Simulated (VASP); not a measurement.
## Al2Co: relaxation of cell and atoms with PBE

Crystal: Al2Co.

```xyz
3
Lattice="4.1922 0.0000 0.0000 -2.0961 3.6306 0.0000 0.0000 0.0000 2.6218" Properties=species:S:1:pos:R:3 pbc="T T T"
Al    0.0000    2.4204    1.3109
Al    2.0961    1.2102    1.3109
Co    0.0000    0.0000    0.0000
```

The cell was built from a structure type or drawn by symmetry, and may not be a known phase.

* Program: VASP 6.6.1
* Task: relaxation of cell and atoms
* Functional: PBE
* Potentials or basis: VASP PAW PBE potentials, release 64 (Al, Co)
* Cutoff: 600 eV
* k mesh: 12 × 12 × 18
* Occupations: gaussian, width 0.1 eV
* Spin: no spin polarisation
* Dipole correction: no
* Further INCAR settings: ALGO = Fast; EDIFF = 1e-06; IBRION = 2; EDIFFG = -0.01; NSW = 100; ISIF = 3

```
Relaxed volume                        : 13.29 Å³/atom
Relaxed cell                          : a = 4.191 Å, b = 4.191 Å, c = 2.621 Å, α = 90.00°, β = 90.00°, γ = 120.00°
Space group after relaxing (to 0.1 Å) : P6/mmm (No. 191)
Ionic steps                           : 4
Pressure after relaxing               : 0.1 GPa
Band gap on the k mesh                : zero (an odd number of electrons rules out a gap without spin polarisation)
```

Final structure:
```
Al Co
1.0
     4.19083    0.00000    0.00000
    -2.09542    3.62937    0.00000
     0.00000    0.00000    2.62100
Al Co
2 1
Direct
  0.33333 0.66667 0.50000
  0.66667 0.33333 0.50000
  0.00000 0.00000 0.00000
```

Levels at points of the mesh, in eV from the Fermi level:
| k point | band 6 | band 7 | band 8 | band 9 | band 10 | band 11 |
| --- | --- | --- | --- | --- | --- | --- |
| (0.00, 0.00, 0.00) | -0.57 | -0.16 | -0.15 | -0.15 | 1.32 | 1.32 |
| (0.50, 0.00, 0.00) | -1.62 | -0.65 | -0.59 | 0.93 | 6.61 | 7.08 |
| (0.00, 0.00, 0.50) | -1.70 | 0.54 | 1.96 | 1.96 | 2.86 | 5.90 |
| (0.50, 0.00, 0.50) | -1.16 | -1.13 | 0.48 | 1.02 | 2.27 | 2.57 |

Run time: 95 s on 1 thread of Intel(R) Xeon(R) 6975P-C (Granite Rapids), with other jobs on the host, peak memory 0.27 GiB.

Caveat: the run has no spin polarisation. Spin polarisation is off, so any magnetic state and its effect on volume and gap are missing.
